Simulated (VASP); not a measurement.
# Sr: single point with PBE

Sr:

```xyz
2
Lattice="0.0000 4.8456 4.7370 4.8456 0.0000 4.7370 4.8456 4.8456 0.0000" Properties=species:S:1:pos:R:3 pbc="T T T"
Sr    0.0000    0.0000    0.0000
Sr    2.4228    2.4228    2.3685
```

This cell differs from its parent crystal: z stretched by -1.5 % at fixed volume.

```yaml
Program: VASP 6.6.1
Task: single point
Functional: PBE
Potentials_or_basis: VASP PAW PBE potentials, release 64 (Sr_sv)
Cutoff: 520 eV
k_mesh: 11 × 11 × 11
Occupations: fermi-dirac, width 0.08 eV
Spin: no spin polarisation
```

The pressure is 0.0 GPa and the band gap on the k mesh is zero (bands 10 and 11 overlap by 0.73 eV).

Levels at points of the mesh, in eV from the Fermi level:
```
           k point  band 8  band 9  band 10  band 11  band 12  band 13
(0.00, 0.00, 0.00)  -19.57   -2.66     0.64     0.64     0.64     0.84
```

Wall time 5.8 min on 1 thread of Intel(R) Xeon(R) Platinum 8124M CPU @ 3.00GHz (Skylake/Cascade Lake), on a shared host, peak memory 0.64 GiB.
